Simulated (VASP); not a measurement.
# Al4N5 in VASP: single point with PBE+D3(BJ)

Aim: the single point of Al4N5 with PBE+D3(BJ).

Everything below comes from runs of VASP 6.6.1. Logs are shortened: lines on timing, memory, paths and dates and some standing lists are left out, and cuts for length are marked.

## (1) The cell of the first run

The cell holds a slab with vacuum, 18 atoms: a = 6.218 Å, b = 4.978 Å, c = 22.061 Å, α = 90.00°, β = 90.00°, γ = 90.00°.

## (2) Single point, PBE+D3(BJ)

INCAR reads:

```
SYSTEM = Al4N5
PREC = Accurate ; ENCUT = 520
EDIFF = 1E-6 ; ISMEAR = 0
SIGMA = 0.05 ; LREAL = Auto
LASPH = .True. ; NELM = 80
ALGO = Normal ; ISIF = 2
LWAVE = .False. ; LCHARG = .True.
LDIPOL = .True. ; IDIPOL = 3
DIPOL = 0.5 0.5 0.289 ; GGA = PE
IVDW = 12 ; LELF = .True.
LVHAR = .True. ; LVACPOTAV = .True.
NBANDS = 52
```

KPOINTS reads:

```
regular mesh
0
Gamma
  5 6 1
  0 0 0
```

POSCAR reads:

```
Al4N5
1.0
    6.2178777932      0.0000000000      0.0000000000
    0.0000000000      4.9778062151      0.0000000000
    0.0000000000      0.0000000000     22.0612415661
Al N
8 10
Direct
    0.0000000000      0.9984444684      0.1813134582
    0.5000000000      0.9984444684      0.1813134582
    0.2500000000      0.4984444684      0.2219944576
    0.7500000000      0.4984444684      0.2219944576
    0.2500000000      0.9927115344      0.3083994001
    0.7500000000      0.9927115344      0.3083994001
    0.0000000000      0.4640676885      0.3340308200
    0.5000000000      0.4640676885      0.3340308200
    0.0000000000      0.6165555316      0.1813134582
    0.5000000000      0.6165555316      0.1813134582
    0.2500000000      0.1165555316      0.2219944576
    0.7500000000      0.1165555316      0.2219944576
    0.2500000000      0.6144481599      0.3071137031
    0.7500000000      0.6144481599      0.3071137031
    0.0000000000      0.1109285761      0.3427387141
    0.5000000000      0.1109285761      0.3427387141
    0.0000000000      0.6109285761      0.4741909713
    0.0000000000      0.6109285761      0.5240521723
```

Potentials or basis: VASP PAW PBE potentials, release 64 (Al, N).

Launch:

```bash
> cat potpaw_PBE.64/Al/POTCAR potpaw_PBE.64/N/POTCAR > POTCAR
> mpirun -np 1 vasp_std > vasp.out
```

OUTCAR:

```text
SYSTEM = Al4N5
   PREC = Accurate
   ENCUT = 520
   EDIFF = 1E-6
   ISMEAR = 0
   LREAL = Auto
   LASPH = .True.
   NELM = 80
   ISIF = 2
   GGA = PE
   IVDW = 12
 IVDW          = 12

 ion  position               nearest neighbor table
   1  0.000  0.998  0.181-  11 1.89  12 1.89   9 1.90   4 3.07   3 3.07   3 3.07   4 3.07   2 3.11
                             2 3.11   5 3.21   6 3.21
   2  0.500  0.998  0.181-  11 1.89  12 1.89  10 1.90   4 3.07   3 3.07   3 3.07   4 3.07   1 3.11
                             1 3.11   5 3.21   6 3.21
   3  0.250  0.498  0.222-   9 1.89  10 1.89  11 1.90  13 1.96   7 2.92   8 2.92   1 3.07   2 3.07
                             1 3.07   2 3.07   4 3.11   4 3.11   5 3.11   5 3.16
   4  0.750  0.498  0.222-   9 1.89  10 1.89  12 1.90  14 1.96   7 2.92   8 2.92   1 3.07   2 3.07
                             1 3.07   2 3.07   3 3.11   3 3.11   6 3.11   6 3.16
   5  0.250  0.993  0.308-  15 1.83  16 1.83  13 1.88  11 2.00   7 2.87   8 2.87   7 3.11   8 3.11
                             6 3.11   6 3.11   3 3.11   3 3.16   2 3.21   1 3.21
   6  0.750  0.993  0.308-  15 1.83  16 1.83  14 1.88  12 2.00   7 2.87   8 2.87   7 3.11   8 3.11
                             5 3.11   5 3.11   4 3.11   4 3.16   2 3.21   1 3.21
   7  0.000  0.464  0.334-  15 1.77  14 1.82  13 1.82   6 2.87   5 2.87   4 2.92   3 2.92   6 3.11
                             5 3.11   8 3.11   8 3.11
   8  0.500  0.464  0.334-  16 1.77  14 1.82  13 1.82   6 2.87   5 2.87   4 2.92   3 2.92   6 3.11
                             5 3.11   7 3.11   7 3.11
   9  0.000  0.617  0.181-   3 1.89   4 1.89   1 1.90
  10  0.500  0.617  0.181-   3 1.89   4 1.89   2 1.90
  11  0.250  0.117  0.222-   1 1.89   2 1.89   3 1.90   5 2.00
  12  0.750  0.117  0.222-   1 1.89   2 1.89   4 1.90   6 2.00
  13  0.250  0.614  0.307-   7 1.82   8 1.82   5 1.88   3 1.96
  14  0.750  0.614  0.307-   7 1.82   8 1.82   6 1.88   4 1.96
  15  0.000  0.111  0.343-   7 1.77   6 1.83   5 1.83
  16  0.500  0.111  0.343-   8 1.77   6 1.83   5 1.83
  17  0.000  0.611  0.474-  18 1.10
  18  0.000  0.611  0.524-  17 1.10

  LATTYP: Found a simple orthorhombic cell.
 ALAT       =     4.9778062151
 B/A-ratio  =     1.2491200992
 C/A-ratio  =     4.4319205314

  Lattice vectors:

 A1 = (   0.0000000000,  -4.9778062151,   0.0000000000)
 A2 = (   6.2178777932,   0.0000000000,   0.0000000000)
 A3 = (   0.0000000000,   0.0000000000,  22.0612415661)

Analysis of symmetry for initial positions (statically):
=====================================================================
 Subroutine PRICEL returns:
 Original cell was already a primitive cell.

 Routine SETGRP: Setting up the symmetry group for a
 simple orthorhombic supercell.

 Subroutine GETGRP returns: Found  2 space group operations
 (whereof  2 operations were pure point group operations)
 out of a pool of  8 trial point group operations.

[... 150 lines left out ...]
   IALGO  =     38    algorithm
   IMIX   =      4    mixing-type and parameters
     AMIX     =   0.40;   BMIX     =  1.00
     AMIX_MAG =   1.60;   BMIX_MAG =  1.00
  volume/ion in A,a.u.               =      37.93       256.00
  Fermi-wavevector in a.u.,A,eV,Ry     =   0.780516  1.474962  8.288749  0.609206
  Thomas-Fermi vector in A             =   1.883844
   LORBIT       =      0    0 simple, 1 ext, 2 COOP (PROOUT), +10 PAW based schemes
   GGA     = PE    functional components
   LHFCALC =     F    Hartree Fock is set to
   AEXX    =    0.0000 exact exchange contribution
   IVDW    =    12    specifies the selected vdW correction
   LEPSILON=     F    determine dielectric tensor
   LRPA    =     F    only Hartree local field effects (RPA)
 non-spin polarized calculation
 Gauss-broadening in eV      SIGMA  =   0.05
  energy-cutoff  :      520.00
  volume of cell :      682.83
 maximum number of plane-waves:     18410
 NGX is ok and might be reduce to    48

 dipolmoment           0.000000      0.000000     -0.001373 electrons x Angstroem

 number of electron      73.9999994 magnetization

 dipolmoment           0.000000      0.000000      0.005110 electrons x Angstroem

 Free energy of the ion-electron system (eV)
  ---------------------------------------------------
  ext. energy  EPLUGINS =         0.00000000
  ---------------------------------------------------
  free energy    TOTEN  =      -126.75954906 eV

  energy without entropy =     -126.75954906  energy(sigma->0) =     -126.75954906

 E-fermi :  -1.6490     XC(G=0):  -3.9073

 val. band max:       -1.8724945176   @ k =   0.0000   0.5000   0.0000
 cond. band min:      -0.4081287900   @ k =   0.0000   0.0000   0.0000
 fundamental gap:      1.4643657276
 Fermi energy:        -1.6489593507

 k-point     1 :       0.0000    0.0000    0.0000
  band No.  band energies     occupation
      1     -25.5927      2.00000
      2     -17.1854      2.00000
      3     -16.0232      2.00000
      4     -16.0000      2.00000
      5     -15.1517      2.00000
      6     -14.7527      2.00000
[... 613 lines left out ...]
     48       4.2925      0.00000
     49       4.5882      0.00000
 [bands above 49 left out]

------------------------ aborting loop because EDIFF is reached ----------------------------------------

 Edisp (eV)   -2.82278

 E8    (eV) :    -1.1399

  FORCE on cell =-STRESS in cart. coord.  units (eV):
  Direction    XX          YY          ZZ          XY          YZ          ZX
  --------------------------------------------------------------------------------------
  -------------------------------------------------------------------------------------
  Total       5.37150    -3.76827    -3.74090     0.00000     1.54941     0.00000
  in kB      12.60365    -8.84183    -8.77760     0.00000     3.63552     0.00000
  external pressure =       -1.67 kB  Pullay stress =        0.00 kB

 VOLUME and BASIS-vectors are now :
 -----------------------------------------------------------------------------
  energy-cutoff  :      520.00
  volume of cell :      682.83
      direct lattice vectors                 reciprocal lattice vectors
     6.217877793  0.000000000  0.000000000     0.160826577  0.000000000  0.000000000
     0.000000000  4.977806215  0.000000000     0.000000000  0.200891709  0.000000000
     0.000000000  0.000000000 22.061241566     0.000000000  0.000000000  0.045328365

 POSITION                                       TOTAL-FORCE (eV/Angst)
 -----------------------------------------------------------------------------------
      0.00000      4.97006      4.00000         0.000000     -1.589727      2.232258
      3.10894      4.97006      4.00000         0.000000     -1.592260      2.218555
      1.55447      2.48116      4.89747         0.005102      0.815520     -1.851142
      4.66341      2.48116      4.89747        -0.005102      0.815520     -1.851142
      1.55447      4.94153      6.80367        -0.052142     -0.035364     -0.021718
      4.66341      4.94153      6.80367         0.052142     -0.035364     -0.021718
[... 10 lines left out ...]
      0.00000      3.04108     10.46124         0.000000     -0.053727     -2.183443
      0.00000      3.04108     11.56124         0.000000      0.026952      2.017277
 -----------------------------------------------------------------------------------
    total drift:                                0.000000     -0.013391     -0.007296

  FREE ENERGIE OF THE ION-ELECTRON SYSTEM (eV)
  ---------------------------------------------------
  free  energy   TOTEN  =      -129.5823274015 eV

  energy  without entropy=     -129.5823274015  energy(sigma->0) =     -129.58232740

 vacuum level on the upper side and lower side of the slab         3.093         3.063
```

stdout:

```text
POSCAR found type information on POSCAR AlN
 POSCAR found :  2 types and      18 ions
 scaLAPACK will be used
 LDA part: xc-table for (Slater+PW92), standard interpolation
 POSCAR, INCAR and KPOINTS ok, starting setup
 FFT: planning ... GRIDC
 FFT: planning ... GRID_SOFT
 FFT: planning ... GRID
 WAVECAR not read
 entering main loop
 -----------------------------------------------------------------------------
|                                                                             |
|           W    W    AA    RRRRR   N    N  II  N    N   GGGG   !!!           |
|           W    W   A  A   R    R  NN   N  II  NN   N  G    G  !!!           |
|           W    W  A    A  R    R  N N  N  II  N N  N  G       !!!           |
|           W WW W  AAAAAA  RRRRR   N  N N  II  N  N N  G  GGG   !            |
|           WW  WW  A    A  R   R   N   NN  II  N   NN  G    G                |
|           W    W  A    A  R    R  N    N  II  N    N   GGGG   !!!           |
|                                                                             |
|     Did not find any points to average over, which means that no vacuum     |
|     field-free region was found. Please increase the size of  your cell     |
|     in the dimension of the dipole correction to obtain accurate            |
|     workfunction values.                                                    |
|                                                                             |
 -----------------------------------------------------------------------------
```

It took 19 min on 1 thread of Intel Xeon 8259CL, shared host; peak memory 0.78 GiB.

Results:

```yaml
Free_energy: -129.5823 eV
Largest_force: 2.740 eV/Å
Band_gap_on_the_k_mesh: 1.46 eV (least direct gap 1.48 eV)
Dispersion_energy_per_atom: -0.157 eV
```

Forces on the atoms (eV/Å):
```
Al   0.000 -1.590  2.232
Al   0.000 -1.592  2.219
Al   0.005  0.816 -1.851
Al  -0.005  0.816 -1.851
Al  -0.052 -0.035 -0.022
Al   0.052 -0.035 -0.022
Al   0.000  0.050  0.165
Al   0.000  0.029 -0.050
N    0.000  0.685  0.643
N    0.000  0.684  0.643
N    0.004  0.095 -0.995
N   -0.004  0.095 -0.995
N    0.015  0.017 -0.006
N   -0.015  0.017 -0.006
N    0.000 -0.016 -0.002
N    0.000 -0.008  0.063
N    0.000 -0.054 -2.183
N    0.000  0.027  2.017
```

Levels at points of the mesh, in eV from the valence-band top:
| k point | band 35 | band 36 | band 37 | band 38 | band 39 | band 40 |
| --- | --- | --- | --- | --- | --- | --- |
| (0.00, 0.00, 0.00) | -0.25 | -0.07 | -0.01 | 1.46 | 2.64 | 2.74 |
| (0.00, 0.50, 0.00) | -0.40 | -0.25 | 0.00 | 1.92 | 2.62 | 2.66 |

Caveat: the standard files for N, O and F lose accuracy on very short bonds.
